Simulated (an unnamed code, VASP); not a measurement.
**Sn in VASP and in the unnamed code**

```
CELL_PARAMETERS angstrom
-2.94014 2.94014 1.59930
2.94014 -2.94014 1.59930
2.94014 2.94014 -1.59930
ATOMIC_POSITIONS crystal
Sn 0.00000 0.00000 0.00000
Sn 0.75000 0.25000 0.50000
```

Alike in both runs: task relaxation of cell and atoms; functional LDA; k mesh 9 × 9 × 9; occupations fermi-dirac, width 0.05 eV; no spin polarisation.

|  | VASP | unnamed code |
| --- | --- | --- |
| version | VASP 6.6.1 | unnamed code |
| potentials or method | VASP PAW LDA potentials, release 64 (Sn_d) | unnamed-code PAW |
| plane-wave cutoff (eV) | 600 | 420 |
| valence electrons in the cell | 28 | 28 |

```tsv
	VASP	unnamed code	unnamed code less VASP
gap on the k mesh at the Fermi level, each at its own relaxed structure (eV)	none	none	-
relaxed volume (Å³/atom)	26.19	26.17	-0.016
relaxed length of the cell vector where the two differ most in proportion (Å)	4.381	4.380	-0.0011
```

LDA's correlation is that of Perdew and Zunger in VASP and of Perdew and Wang (1992) in the unnamed code. A gap of «none» marks a metal or a gap that the smearing closes.

Noted on the unnamed code's run: the plane-wave basis is chosen anew once the cell has moved, so the energies of steps on either side of that aren't comparable.

How long it took:

|  | VASP | unnamed code |
| --- | --- | --- |
| wall time | not given | 28 s |
| run on | 1 core | 2 threads |
| processor | Intel Xeon 8259CL | Intel Xeon at 2.5 GHz (Skylake/Cascade Lake) |
| launch command | `mpirun -np 1 vasp_std > vasp.out` | `dft run input.yaml --threads 2 --pin off --max-ram 5632MiB --backend cpu --events-out ev --progress --plain --runs-dir out` |

Each run was timed once on a host shared with other jobs, which can slow it. The unnamed code's time covers its whole relaxation, of 7 steps. The unnamed code was a development build.
